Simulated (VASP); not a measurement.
Here is a VASP 6.6.1 calculation.

Contents of POSCAR:

```
BAs
1.0
    2.9343700000      0.0000000000      0.0000000000
    0.0000000000      2.9343700000      0.0000000000
    0.0000000000      0.0000000000      2.9343700000
B As
1 1
Direct
    0.5000000000      0.5000000000      0.5000000000
    0.0000000000      0.0000000000      0.0000000000
```

Contents of INCAR.step1:

```
SYSTEM = BAs
PREC = Accurate ; ENCUT = 520
EDIFF = 1E-5 ; ISMEAR = -1
SIGMA = 0.05 ; LREAL = .False.
LASPH = .True. ; NELM = 100
ALGO = Normal ; ISIF = 2
LWAVE = .True. ; LCHARG = .False.
GGA = PE ; NBANDS = 11
```

File INCAR.step2:

```
SYSTEM = BAs
PREC = Accurate ; ENCUT = 520
EDIFF = 1E-6 ; ISMEAR = -1
SIGMA = 0.05 ; LREAL = .False.
LASPH = .True. ; NELM = 100
ALGO = Normal ; ISIF = 2
LWAVE = .False. ; LCHARG = .False.
GGA = PE ; LHFCALC = .True.
AEXX = 0.25 ; HFSCREEN = 0.3
PRECFOCK = Normal ; ISTART = 1
NBANDS = 11
```

File KPOINTS:

```
Automatic mesh
0
Gamma
  5 5 5
  0 0 0
```

Potentials or basis: VASP PAW PBE potentials, release 64 (B, As).

The run is started by

```console
$ cat potpaw_PBE.64/B/POTCAR potpaw_PBE.64/As/POTCAR > POTCAR
$ cp INCAR.step1 INCAR
$ mpirun -np 1 vasp_std > vasp.out
$ cp INCAR.step2 INCAR
$ mpirun -np 1 vasp_std > vasp.out
```

Q: What does it give for the pressure?

A: -6.1 GPa.

Q: What does it give for the band gap on the k mesh?

A: Zero (bands 4 and 5 overlap by 3.97 eV).

Caveat: the k points lie up to 0.43 Å⁻¹ apart, too coarse for converged energies and pressures of a metal; the PAW data sets were made with another functional, which shifts forces and pressure a little.

Timing: the VASP run behind this (2 atoms in its input) took 90 s on one MPI rank of Intel Xeon 6975P-C (Granite Rapids). The host was shared with other jobs.
